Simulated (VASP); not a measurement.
Wanted: the native input for a VASP 6.6.1 run.

```
Task                   : single point
Functional             : r2SCAN
Dispersion             : rVV10
Potentials or basis    : VASP PAW PBE potentials, release 64 (Al, Sb, P)
Cutoff                 : 550 eV
k mesh                 : 6 × 6 × 6
Occupations            : fermi-dirac, width 0.03 eV
Spin                   : no spin polarisation
Dipole correction      : no
Further INCAR settings : ALGO = Normal; EDIFF = 1e-06; NBANDS = 22
```

Crystal: Al2SbP3.

```
Al Sb P
1.0
     4.68152   -2.40045    0.48428
     4.68152    2.40045    0.48428
    -4.00520    0.00000    4.67634
Al Sb P
2 1 3
Cartesian
  1.9166 0.0000 4.0996
  3.5287 0.0000 0.8494
  -1.5681 0.0000 3.0021
  5.6927 0.0000 1.8431
  5.2567 0.0000 5.5000
  1.2470 0.0000 1.6405
```

These files were run (other wordings do the same):

POSCAR

```
Al2SbP3
1.0
    4.6815244601     -2.4004530830      0.4842793163
    4.6815244601      2.4004530830      0.4842793163
   -4.0051967400      0.0000000000      4.6763360311
Al Sb P
2 1 3
Direct
    0.5325275146      0.5325275146      0.7663791686
    0.4175804339      0.4175804339      0.0951557596
    0.0984189765      0.0984189765      0.6215821716
    0.7133854525      0.7133854525      0.2463743048
    0.9779013601      0.9779013601      0.9735997266
    0.2601862725      0.2601862725      0.2969088688
```

INCAR.step1

```
PREC     = Accurate       # precision mode
ENCUT    = 550            # plane-wave cutoff, eV
ISMEAR   = -1             # smearing method
SIGMA    = 0.03           # smearing width, eV
LREAL    = F              # projectors in reciprocal space
LASPH    = T              # aspherical terms in the spheres
NELM     = 120            # most SCF steps
NBANDS   = 22             # bands
GGA      = PE             # functional
ALGO     = Normal         # electronic algorithm
EDIFF    = 1E-5           # SCF threshold, eV
LWAVE    = T              # write WAVECAR
LCHARG   = F              # write CHGCAR
GGA_COMPAT= F
```

INCAR.step2

```
PREC     = Accurate       # precision mode
ENCUT    = 550            # plane-wave cutoff, eV
EDIFF    = 1E-6           # SCF threshold, eV
ISMEAR   = -1             # smearing method
SIGMA    = 0.03           # smearing width, eV
LREAL    = F              # projectors in reciprocal space
LASPH    = T              # aspherical terms in the spheres
NELM     = 120            # most SCF steps
ALGO     = Normal         # electronic algorithm
ISIF     = 2              # what is computed and relaxed
LWAVE    = F              # write WAVECAR
LCHARG   = F              # write CHGCAR
METAGGA  = R2SCAN         # meta-GGA
LMIXTAU  = T            
LUSE_VDW = T            
IVDW_NL  = 2            
BPARAM   = 11.95        
CPARAM   = 0.0093       
NBANDS   = 22             # bands
ISTART   = 1            
GGA_COMPAT= F
```

KPOINTS

```
Automatic mesh
0
Gamma
  6 6 6
```

Potentials or basis: VASP PAW PBE potentials, release 64 (Al, Sb, P).

Launch:

```console
$ cat potpaw_PBE.64/Al/POTCAR potpaw_PBE.64/Sb/POTCAR potpaw_PBE.64/P/POTCAR > POTCAR
$ cp INCAR.step1 INCAR
$ mpirun -np 1 vasp_std > vasp.out
$ cp INCAR.step2 INCAR
$ mpirun -np 1 vasp_std > vasp.out
```

It gave:

```
Pressure               : -0.1 GPa
Largest force          : 0.057 eV/Å
Band gap on the k mesh : zero (bands 13 and 14 overlap by 1.53 eV)
```

Caveat: the PAW data sets were made with another functional, which shifts forces and pressure a little; spin-orbit coupling is left out, which moves the levels of the heavy elements.

It took 17 min on 1 thread of Intel(R) Xeon(R) Platinum 8375C CPU @ 2.90GHz (Ice Lake), on a shared host, peak memory 0.68 GiB.
